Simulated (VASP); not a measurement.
Wanted: the native input for a VASP 6.6.1 run.

```
Task                   : single point
Functional             : PBEsol
Potentials or basis    : VASP PAW PBE potentials, release 64 (Mg, O)
Cutoff                 : 600 eV
k mesh                 : 10 × 10 × 3
Occupations            : gaussian, width 0.05 eV
Spin                   : no spin polarisation
Dipole correction      : no
Further INCAR settings : ALGO = Normal; EDIFF = 1e-06; NBANDS = 31
```

The structure of MgO2 lies in POSCAR:

```
MgO2
1.0
   -1.5839843869     -2.7435414365      0.0000000000
    1.5839843869     -2.7435414365      0.0000000000
    0.0000000000     -1.2193517496     10.3706364890
Mg O
3 6
Direct
    0.8148222222      0.8148222222      0.8333000000
    0.2963037037      0.2963037037      0.1666333333
    0.5555629630      0.5555629630      0.4999666667
    0.9416702139      0.9416702139      0.2624840376
    0.2009294731      0.2009294731      0.5958173709
    0.4601887324      0.4601887324      0.9291507043
    0.9101964528      0.9101964528      0.4041159624
    0.1694557121      0.1694557121      0.7374492957
    0.6509371935      0.6509371935      0.0707826291
```

This cell differs from its parent crystal: the part above a cut slid along it.

One way to write it, as run:

INCAR

```
PREC = Accurate
ENCUT = 600
EDIFF = 1E-6
ISMEAR = 0
SIGMA = 0.05
LREAL = False
LASPH = True
NELM = 120
ALGO = Normal
ISIF = 2
LWAVE = False
LCHARG = False
GGA = PS
NBANDS = 31
GGA_COMPAT = False
```

KPOINTS

```
Automatic mesh
0
Gamma
  10 10 3
```

Potentials or basis: VASP PAW PBE potentials, release 64 (Mg, O).

The run is started by

```bash
$ cat potpaw_PBE.64/Mg/POTCAR potpaw_PBE.64/O/POTCAR > POTCAR
$ mpirun -np 1 vasp_std > vasp.out
```

It gave:

```json
{
 "Pressure": "-2.3 GPa",
 "Largest force": "2.556 eV/Å",
 "Band gap on the k mesh": "0.53 eV (least direct gap 0.64 eV)"
}
```

Caveat: the cell differs from its parent crystal (the part above a cut slid along it); the stress differs along the axes, from -7 to 6 GPa; the PAW data sets were made with another functional, which shifts forces and pressure a little.

Run time: 5.7 min on 1 thread of Oxide Virtual Turin-like Processor, on a shared host, peak memory 0.35 GiB.
